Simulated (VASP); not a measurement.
The system is Fe.

```
Fe
1.0
     0.00000    2.37809    2.37809
     2.37809    0.00000    2.37809
     2.37809    2.37809    0.00000
Fe
2
Direct
  0.12500 0.12500 0.12500
  0.87500 0.87500 0.87500
```

Base run:

- Program: VASP 6.6.1
- Functional: LDA
- Potentials or basis: VASP PAW LDA potentials, release 64 (Fe_sv)
- Cutoff: 600 eV
- k mesh: 13 × 13 × 13
- Occupations: fermi-dirac, width 0.1 eV
- Spin: no spin polarisation

Its results: band gap on the k mesh zero (band 16 reaches 9.54 eV, above the bottom of band 17 at 8.67 eV); pressure -2.6 GPa.

The run is repeated on the same cell with these changes: potentials or basis from VASP PAW LDA potentials, release 64 (Fe_sv) to VASP PAW LDA potentials, release 64 (Fe); cutoff from 600 eV to 520 eV; further incar settings from ALGO = Normal; EDIFF = 1e-06; NBANDS = 23 to ALGO = Normal; EDIFF = 1e-07; NBANDS = 15; valence electrons from 32 to 16. What comes out?

Band gap on the k mesh zero (band 8 reaches 4.44 eV, above the bottom of band 9 at 3.57 eV); pressure -2.1 GPa.

Caveats: the run has no spin polarisation.

Run times: of two timed runs behind this (LDA single point; inputs of 2 atoms), the shorter took 14 s of wall time and the longer 70 s, on one MPI rank of Intel Xeon 6975P-C (Granite Rapids) or Intel Xeon Platinum 8259CL (Skylake/Cascade Lake). Launch command: `mpirun -np 1 vasp_std > vasp.out`. The hosts were shared with other jobs.
